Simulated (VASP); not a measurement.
Runs of VASP 6.6.1 on Te. The structure is that of space group R-3m (No. 166), or close to it. The cells are those of the table. 

```tsv
level	cell	k mesh	cutoff (eV)	smearing	gap on the mesh (eV)	pressure (GPa)
r2SCAN	a = 3.090 Å, angles 94.0°, 1 atom	9 × 9 × 9	550	fermi-dirac 0.05 eV	none	(a)
r2SCAN	a = 3.154 Å, angles 94.0°, 1 atom	9 × 9 × 9	550	fermi-dirac 0.05 eV	none	2.1
PBE	a = 3.154 Å, angles 94.0°, 1 atom	7 × 7 × 7	520	gaussian 0.005 eV	none	2.2
PBE	a = 3.154 Å, angles 94.0°, 1 atom	7 × 7 × 7	520	gaussian 0.025 eV	none	2.2
PBE	a = 3.154 Å, angles 94.0°, 1 atom	7 × 7 × 7	520	gaussian 0.01 eV	none	2.2
PBE	a = 3.154 Å, angles 94.0°, 1 atom	7 × 7 × 7	520	gaussian 0.05 eV	none	2.2
r2SCAN	a = 3.147, b = 3.116, c = 3.188 Å, angles 92.6, 92.6, 93.2°, 1 atom	12 × 12 × 11	520	methfessel-paxton 0.1 eV	none	2.2
r2SCAN	a = 3.133 Å, angles 94.0°, 1 atom	9 × 9 × 9	550	fermi-dirac 0.05 eV	none	3.4
```

Alike in all rows: task single point; potentials or basis VASP PAW PBE potentials, release 64 (Te); no spin polarisation.

Task: Estimate the missing entries.

Result: (a) 6.5.

Caveats: spin-orbit coupling is left out, which moves the levels of the heavy elements; the PAW data sets were made with another functional, which shifts forces and pressure a little (at least some runs); the cell stands under pressure (at least some runs).

A k mesh can miss the band edges, and the runs leave out spin-orbit coupling on Te.

A gap of «none» marks levels without a gap at the run's occupations.

Wall times: PBE single point (4 runs), 3.1 to 3.4 s each; r2SCAN single point (4 runs), 75 s to 3.4 min each. They ran on one MPI rank of AMD EPYC 9R45 (Zen 5) or Intel Xeon 8259CL. Launch command: `mpirun -np 1 vasp_std > vasp.out`. Each time covers all that its run computed. The hosts were shared with other jobs.
